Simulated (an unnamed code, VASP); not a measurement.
# Two plane-wave programs on Cu3N

POSCAR

```
Cu3N
1.0
    3.7893700971      0.0000000000      0.0000000000
    0.0000000000      3.7893700971      0.0000000000
    0.0000000000      0.0000000000      3.7893700971
Cu N
3 1
Direct
    0.5000000000      0.0000000000      0.0000000000
    0.0000000000      0.5000000000      0.0000000000
    0.0000000000      0.0000000000      0.5000000000
    0.0000000000      0.0000000000      0.0000000000
```

The input INCAR.step1:

```
  ALGO = Normal
  EDIFF = 1E-5
  ENCUT = 900
  GGA = PE
  GGA_COMPAT = F
  ISMEAR = -1
  LASPH = T
  LCHARG = F
  LREAL = F
  LWAVE = T
  NBANDS = 39
  NELM = 120
  PREC = Accurate
  SIGMA = 0.02
```

Contents of INCAR.step2:

```
  ALGO = Normal
  EDIFF = 1E-6
  ENCUT = 900
  GGA_COMPAT = F
  ISIF = 2
  ISMEAR = -1
  ISTART = 1
  LASPH = T
  LCHARG = F
  LMIXTAU = T
  LREAL = F
  LWAVE = F
  METAGGA = R2SCAN
  NBANDS = 39
  NELM = 120
  PREC = Accurate
  SIGMA = 0.02
```

The input KPOINTS:

```
k-points
0
Gamma
  6 6 6
```

Input for the unnamed code:

```yaml
crystal:
  lattice:
    - [3.7893700971, 0.0, 0.0]
    - [0.0, 3.7893700971, 0.0]
    - [0.0, 0.0, 3.7893700971]
  atoms:
    - { symbol: Cu, position: [0.5, 0.0, 0.0] }
    - { symbol: Cu, position: [0.0, 0.5, 0.0] }
    - { symbol: Cu, position: [0.0, 0.0, 0.5] }
    - { symbol: "N", position: [0.0, 0.0, 0.0] }
kpoints:
  mp_grid: { grid: [6, 6, 6] }
hamiltonian:
  xc: r2scan
scf:
  occupations: { method: fermi_dirac, width: 0.02 }
  n_extra_bands: 5
output:
  forces: true
  stress: true
  eigenvalues: true
```

Alike in both runs: task single point; functional r2SCAN; k mesh 6 × 6 × 6; occupations fermi-dirac, width 0.02 eV; no spin polarisation.

```csv
,VASP,unnamed code
version,VASP 6.6.1,unnamed code
potentials or method,"VASP PAW PBE potentials, release 64 (Cu_sv_GW, N)","plane waves, PAW"
plane-wave cutoff (eV),900,500
valence electrons in the cell,62,62
```

```tsv
	VASP	unnamed code	unnamed code less VASP
pressure (GPa)	-0.4	0.0	+0.34
```

VASP's potentials were made for PBE, not for r2SCAN.

How long it took:

|  | unnamed code | VASP |
| --- | --- | --- |
| wall time | 2.8 s | not given |
| run on | 2 threads | 1 core |
| processor | Arm Neoverse V2 | AMD EPYC 7R13 (Zen 3) |
| launch command | `dft run input.yaml --threads 2 --pin off --max-ram 3686MiB --backend cpu --events-out ev --progress --plain --runs-dir out` | `mpirun -np 1 vasp_std > vasp.out` |

Each time is that of a single run on a shared host, so it is rough. A run may also have computed things that aren't shown. The unnamed code was a development build.
